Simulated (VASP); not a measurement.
# Hf (P6_3/mmc) in VASP: single point with r2SCAN

Aim: the single point of Hf with r2SCAN.

All numbers are computed with VASP 6.6.1; they aren't measurements. Logs are shortened: lines on timing, memory, paths and dates and some standing lists are left out, and cuts for length are marked.

## Step 1: The cell of the first run

Symmetry: P6_3/mmc, No. 194, hexagonal system. The conventional cell has a = 3.198 Å, b = 3.198 Å, c = 5.046 Å, α = 90.00°, β = 90.00°, γ = 120.00°. Within 4.1 Å of Hf (site symmetry -6m2) lie 12 Hf at 3.13 to 3.20 Å.

## Step 2: Single point, r2SCAN

Input file POSCAR:

```
Hf
1.0
    3.1980359812      0.0000000000      0.0000000000
   -1.5990179906      2.7695804019      0.0000000000
    0.0000000000      0.0000000000      5.0457053310
Hf
2
Direct
    0.3333333333      0.6666666667      0.2500000000
    0.6666666667      0.3333333333      0.7500000000
```

Input file INCAR.step1:

```
PREC = Accurate
ENCUT = 550
ISMEAR = 0
SIGMA = 0.1
LREAL = F
LASPH = T
NELM = 120
NBANDS = 17
GGA = PE
ALGO = Normal
EDIFF = 1E-5
LWAVE = T
LCHARG = F
GGA_COMPAT = F
```

Input file INCAR.step2:

```
PREC = Accurate
ENCUT = 550
EDIFF = 1E-6
ISMEAR = 0
SIGMA = 0.1
LREAL = F
LASPH = T
NELM = 120
ALGO = Normal
ISIF = 2
LWAVE = F
LCHARG = F
METAGGA = R2SCAN
LMIXTAU = T
NBANDS = 17
ISTART = 1
GGA_COMPAT = F
```

Input file KPOINTS:

```
regular mesh
0
Gamma
  15 15 8
```

Potentials or basis: VASP PAW PBE potentials, release 64 (Hf_pv).

Run with:

```console
$ cat potpaw_PBE.64/Hf_pv/POTCAR > POTCAR
$ cp INCAR.step1 INCAR
$ mpirun -np 1 vasp_std > vasp.out
$ cp INCAR.step2 INCAR
$ mpirun -np 1 vasp_std > vasp.out
```

OUTCAR:

```text
PREC = Accurate
   ENCUT = 550
   EDIFF = 1E-6
   ISMEAR = 0
   LREAL = F
   LASPH = T
   NELM = 120
   ISIF = 2
   METAGGA = R2SCAN
   ISTART = 1

 ion  position               nearest neighbor table
   1  0.333  0.667  0.250-   2 3.13   2 3.13   2 3.13   2 3.13   2 3.13   2 3.13
   2  0.667  0.333  0.750-   1 3.13   1 3.13   1 3.13   1 3.13   1 3.13   1 3.13

  LATTYP: Found a hexagonal cell.
 ALAT       =     3.1980359812
 C/A-ratio  =     1.5777512700

  Lattice vectors:

 A1 = (   3.1980359812,   0.0000000000,   0.0000000000)
 A2 = (  -1.5990179906,   2.7695804019,   0.0000000000)
 A3 = (   0.0000000000,   0.0000000000,   5.0457053310)

Analysis of symmetry for initial positions (statically):
=====================================================================
 Subroutine PRICEL returns:
 Original cell was already a primitive cell.

 Routine SETGRP: Setting up the symmetry group for a
 hexagonal supercell.

 Subroutine GETGRP returns: Found 24 space group operations
 (whereof 12 operations were pure point group operations)
 out of a pool of 24 trial point group operations.

The static configuration has the point symmetry D_3d.
 The point group associated with its full space group is D_6h.

Analysis of symmetry for dynamics (positions and initial velocities):
=====================================================================
 Subroutine PRICEL returns:
 Original cell was already a primitive cell.

 Routine SETGRP: Setting up the symmetry group for a
 hexagonal supercell.

 Subroutine GETGRP returns: Found 24 space group operations
 (whereof 12 operations were pure point group operations)
 out of a pool of 24 trial point group operations.

The dynamic configuration has the point symmetry D_3d.
 The point group associated with its full space group is D_6h.

 Subroutine INISYM returns: Found 24 space group operations
 (whereof 12 operations are pure point group operations),
 and found     1 'primitive' translations

----------------------------------------------------------------------------------------

                                     Primitive cell

  volume of cell :      44.6909

  direct lattice vectors                    reciprocal lattice vectors
     3.198035981  0.000000000  0.000000000     0.312691917  0.180532762  0.000000000
    -1.599017991  2.769580402  0.000000000     0.000000000  0.361065524  0.000000000
     0.000000000  0.000000000  5.045705331     0.000000000  0.000000000  0.198188347

  length of vectors
[... 77 lines left out ...]
   LNONCOLLINEAR =      F non collinear calculations
   LSORBIT =      F    spin-orbit coupling
   LASPH  =      T    aspherical Exc in radial PAW
   ENCUT  =  550.0 eV  40.42 Ry    6.36 a.u.   6.12  6.12  9.65*2*pi/ulx,y,z
   NELM   =    120;   NELMIN=  2; NELMDL=  0     # of ELM steps
   EDIFF  = 0.1E-05   stopping-criterion for ELM
   LREAL  =      F    real-space projection
   EDIFFG = 0.1E-04   stopping-criterion for IOM
   NSW    =      0    number of steps for IOM
   IBRION =     -1    ionic relax: 0-MD 1-quasi-New 2-CG
   NFREE  =      0    steps in history (QN), initial steepest desc. (CG)
   ISIF   =      2    stress and relaxation
   ISYM   =      2    0-nonsym 1-usesym 2-fastsym
   POTIM  = 0.5000    time-step for ionic-motion
   TEBEG  =    0.0;   TEEND  =   0.0 temperature during run
   PSTRESS=    0.0 pullay stress
   NELECT =      20.0000    total number of electrons
   NUPDOWN=      -1.0000    fix difference up-down
   EMIN   =  10.00;   EMAX   =-10.00  energy-range for DOS
   EFERMI =   0.00;   METHOD = LEGACY
   ISMEAR =     0;   SIGMA  =   0.10  broadening in eV -4-tet -1-fermi 0-gaus
   EFERMI_NEDOS =   21; number of points for ismear=-14 and -15
   IALGO  =     38    algorithm
   IMIX   =      4    mixing-type and parameters
     AMIX     =   0.40;   BMIX     =  1.00
     AMIX_MAG =   1.60;   BMIX_MAG =  1.00
  volume/ion in A,a.u.               =      22.35       150.79
  Fermi-wavevector in a.u.,A,eV,Ry     =   1.252214  2.366341 21.334465  1.568039
  Thomas-Fermi vector in A             =   2.386125
   LORBIT       =      0    0 simple, 1 ext, 2 COOP (PROOUT), +10 PAW based schemes
   METAGGA = R2SCAN    functional components
   LHFCALC =     F    Hartree Fock is set to
   AEXX    =    0.0000 exact exchange contribution
   IVDW    =     0    specifies the selected vdW correction
   LEPSILON=     F    determine dielectric tensor
   LRPA    =     F    only Hartree local field effects (RPA)
 non-spin polarized calculation
 Gauss-broadening in eV      SIGMA  =   0.10
  energy-cutoff  :      550.00
  volume of cell :       44.69
 maximum number of plane-waves:      1326
   NGX = 13   NGY = 13   NGZ = 19

 number of electron      20.0000003 magnetization

 Free energy of the ion-electron system (eV)
  ---------------------------------------------------
  ext. energy  EPLUGINS =         0.00000000
  ---------------------------------------------------
  free energy    TOTEN  =       -90.30616597 eV

  energy without entropy =      -90.29992291  energy(sigma->0) =      -90.30304444

 E-fermi :   4.8570     XC(G=0): -12.1594

 val. band max:        4.8222278668   @ k =   0.2667   0.2000   0.5000
 cond. band min:       4.8702136398   @ k =   0.3333   0.3333   0.2500
 fundamental gap:      0.0479857730
 Fermi energy:         4.8569755528

 k-point     1 :       0.0000    0.0000    0.0000
  band No.  band energies     occupation
      1     -27.4119      2.00000
      2     -26.6388      2.00000
      3     -26.6388      2.00000
      4     -26.5097      2.00000
      5     -26.5076      2.00000
      6     -26.5076      2.00000
[... 457 lines left out ...]
      4     -26.9234      2.00000
      5     -26.7874      2.00000
      6     -26.7286      2.00000
[... 9 lines left out ...]
     16      11.1507      0.00000
     17      11.6257      0.00000

 [... further k-points ...]
[... 5 lines left out ...]
  --------------------------------------------------------------------------------------
  -------------------------------------------------------------------------------------
  Total       -0.1513087     -0.1513087     -0.1810051      0.0000000      0.0000000     -0.0000000
  in kB       -5.4244438     -5.4244438     -6.4890668      0.0000000      0.0000000     -0.0000000
  external PRESSURE =      -5.7793181 kB  Pullay stress =       0.0000000 kB

 VOLUME and BASIS-vectors are now :
 -----------------------------------------------------------------------------
  energy-cutoff  :      550.00
  volume of cell :       44.69
      direct lattice vectors                 reciprocal lattice vectors
     3.198035981  0.000000000  0.000000000     0.312691917  0.180532762  0.000000000
    -1.599017991  2.769580402  0.000000000     0.000000000  0.361065524  0.000000000
     0.000000000  0.000000000  5.045705331     0.000000000  0.000000000  0.198188347

 POSITION                                       TOTAL-FORCE (eV/Angst)
 -----------------------------------------------------------------------------------
     -0.00000      1.84639      1.26143        -0.000000      0.000000      0.000000
      1.59902      0.92319      3.78428         0.000000      0.000000      0.000000
 -----------------------------------------------------------------------------------
    total drift:                                0.000000     -0.000000      0.000000

  FREE ENERGIE OF THE ION-ELECTRON SYSTEM (eV)
  ---------------------------------------------------
  free  energy   TOTEN  =       -90.3061659651 eV

  energy  without entropy=      -90.2999229076  energy(sigma->0) =      -90.30304444
```

It took 8.1 min on 1 thread of Intel Xeon 8481C, shared host; peak memory 0.23 GiB.

What came out:

```
Free energy            : -90.3062 eV
Pressure               : -0.6 GPa
Band gap on the k mesh : zero (bands 10 and 11 overlap by 1.75 eV)
```

Stress tensor (GPa, compression positive):
```
-0.54  0.00  0.00
 0.00 -0.54  0.00
 0.00  0.00 -0.65
```

Caveat: the PAW data sets were made with another functional, which shifts forces and pressure a little; spin-orbit coupling is left out, which moves the levels of the heavy elements.

The gap in the log of VASP goes by the Fermi energy; the results here count the filled bands.